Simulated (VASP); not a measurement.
Wanted: the native input for a VASP 6.6.1 run.

```
Task                   : single point
Functional             : PBE
Dispersion             : D3(BJ)
Potentials or basis    : VASP PAW PBE potentials, release 64 (Ga_d, Sb)
Cutoff                 : 400 eV
k mesh                 : 6 × 6 × 1
Occupations            : gaussian, width 0.05 eV
Spin                   : no spin polarisation
Dipole correction      : yes
Further INCAR settings : ALGO = Normal; EDIFF = 1e-06; NBANDS = 26; NELMDL = -8
```

The structure of GaSb lies in POSCAR:

```
GaSb
1.0
    4.3491655207      0.0000000000      0.0000000000
   -2.1745827604      3.7664878262      0.0000000000
    0.0000000000      0.0000000000     18.9102906451
Ga Sb
2 2
Direct
    0.3333333333      0.6666666667      0.2752546442
    0.2222222222      1.1111111111      0.5452211623
    0.6666666667      0.3333333333      0.2379656709
    0.5555555556      0.7777777778      0.5079321890
```

This cell differs from its parent crystal: layers slid over each other.

One way to write it, as run:

INCAR

```
SYSTEM = GaSb
PREC = Accurate
ENCUT = 400
EDIFF = 1E-6
ISMEAR = 0
SIGMA = 0.05
LREAL = .FALSE.
LASPH = .TRUE.
NELM = 120
ALGO = Normal
ISIF = 2
LWAVE = .FALSE.
LCHARG = .FALSE.
LDIPOL = .TRUE.
IDIPOL = 3
DIPOL = 0.5 0.5 0.392
GGA = PE
IVDW = 12
NBANDS = 26
GGA_COMPAT = .FALSE.
NELMDL = -8
```

KPOINTS

```
regular mesh
0
G
  6 6 1
  0 0 0
```

Potentials or basis: VASP PAW PBE potentials, release 64 (Ga_d, Sb).

Run with:

```sh
$ cat potpaw_PBE.64/Ga_d/POTCAR potpaw_PBE.64/Sb/POTCAR > POTCAR
$ mpirun -np 1 vasp_std > vasp.out
```

It gave:

- Largest force: 0.147 eV/Å
- Band gap on the k mesh: 0.33 eV
- Dispersion energy per atom: -0.175 eV

Caveat: the cell differs from its parent crystal (layers slid over each other); semilocal functionals underestimate gaps, and a narrow one can read as zero; spin-orbit coupling is left out, which moves the levels of the heavy elements.

It took 2.6 min on 1 thread of Intel Xeon 8481C, on a shared host, peak memory 0.32 GiB.
